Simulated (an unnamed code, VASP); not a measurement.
**One calculation of NaH, two programs**

The input INCAR:

```
SYSTEM = NaH
  PREC = Accurate
  ENCUT = 500
  EDIFF = 1E-7
  ISMEAR = 0
  SIGMA = 0.02
  LREAL = .FALSE.
  LASPH = .TRUE.
  NELM = 120
  ALGO = Normal
  ISIF = 3
  LWAVE = .FALSE.
  LCHARG = .FALSE.
  GGA = PE
  IBRION = 2
  NSW = 80
  EDIFFG = -0.01
  GGA_COMPAT = .FALSE.
  NELMIN = 4
```

Contents of KPOINTS:

```
Automatic mesh
0
G
  8 8 8
  0 0 0
```

File POSCAR:

```
NaH
1.0
    0.0000000000      2.4187325733      2.4187325733
    2.4187325733      0.0000000000      2.4187325733
    2.4187325733      2.4187325733      0.0000000000
Na H
1 1
Direct
    0.0000000000      0.0000000000      0.0000000000
    0.5000000000      0.5000000000      0.5000000000
```

Input for the unnamed code:

```yaml
crystal:
  lattice:
    - [0.0, 2.4187325733, 2.4187325733]
    - [2.4187325733, 0.0, 2.4187325733]
    - [2.4187325733, 2.4187325733, 0.0]
  atoms:
    - { symbol: Na, position: [0.0, 0.0, 0.0] }
    - { symbol: H, position: [0.5, 0.5, 0.5] }
basis:
  ecutwfc: 420
kpoints:
  mp_grid: { grid: [8, 8, 8] }
hamiltonian:
  xc: pbe
scf:
  occupations: { method: gaussian, width: 0.02 }
output:
  forces: true
  stress: true
  eigenvalues: true
relax:
  adjacent_minimum: "off"
  f_tol: 0.01
  max_steps: 60
  cell: { stress_tol: 0.1 }
```

Alike in both runs: task relaxation of cell and atoms; functional PBE; k mesh 8 × 8 × 8; occupations gaussian, width 0.02 eV; no spin polarisation.

|  | VASP | unnamed code |
| --- | --- | --- |
| version | VASP 6.6.1 | unnamed code |
| potentials or method | VASP PAW PBE potentials, release 64 (Na_pv, H) | scalar-relativistic, plane waves, PAW |
| plane-wave cutoff (eV) | 500 | 420 |
| valence electrons in the cell | 8 | 10 |

The unnamed code gave:

- gap on the k mesh at the Fermi level, each at its own relaxed structure (eV): 3.76
- relaxed volume (Å³/atom): 14.15
- relaxed length of the cell vector where the two differ most in proportion (Å): 3.421

Q: Estimate VASP's values.

A: gap on the k mesh at the Fermi level, each at its own relaxed structure (eV): 3.76; relaxed volume (Å³/atom): 14.12; relaxed length of the cell vector where the two differ most in proportion (Å): 3.418.

VASP's potentials hold 8 valence electrons a cell and the unnamed code's 10, so a difference there can come from the potentials and not from the codes.
